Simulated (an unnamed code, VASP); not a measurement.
## TiHSe2 in VASP and in the unnamed code

```
CELL_PARAMETERS angstrom
3.48411 0.00000 0.00000
-1.74205 3.01732 0.00000
0.00000 0.00000 20.12850
ATOMIC_POSITIONS crystal
Ti 0.00000 0.00000 0.27644
Se 0.33333 0.66667 0.35415
Se 0.66667 0.33333 0.19872
H 0.00000 0.00000 0.41277
```

Alike in both runs: task single point; functional PBE; dispersion D3(BJ); k mesh 9 × 9 × 1; occupations gaussian, width 0.1 eV; collinear spin.

```csv
,VASP,unnamed code
version,VASP 6.6.1,unnamed code
potentials or method,"VASP PAW PBE potentials, release 64 (Ti_sv, Se, H), cutoff 400 eV","scalar-relativistic, plane waves, PAW"
valence electrons in the cell,25,45
```

```tsv
	VASP	unnamed code	unnamed code less VASP
gap on the k mesh at the Fermi level (eV)	none	none	-
rms of the force components (eV/Å)	0.247	0.241	-0.0066
net moment per atom (μB)	0.17	0.17	+0.001
size of the moment on the site where the two differ most (μB)	0.21	0.39	+0.180
```

Site moments also hang on the region over which each program counts them. Atom by atom the forces differ by 0.011 eV/Å (rms over components). A gap of «none» marks a metal or a gap that the smearing closes. VASP's potentials hold 25 valence electrons a cell and the unnamed code's 45, so a difference there can come from the potentials and not from the codes.

Time and hardware:

- unnamed code: 22 s of wall time on 1 thread of an Arm Neoverse V2, started by `dft run input.yaml --threads 1 --pin off --max-ram 3072MiB --backend cpu --events-out ev --progress --plain --runs-dir out`.

Each time is that of a single run on a shared host, so it is rough. A run may also have computed things that aren't shown. The unnamed code was a development build.
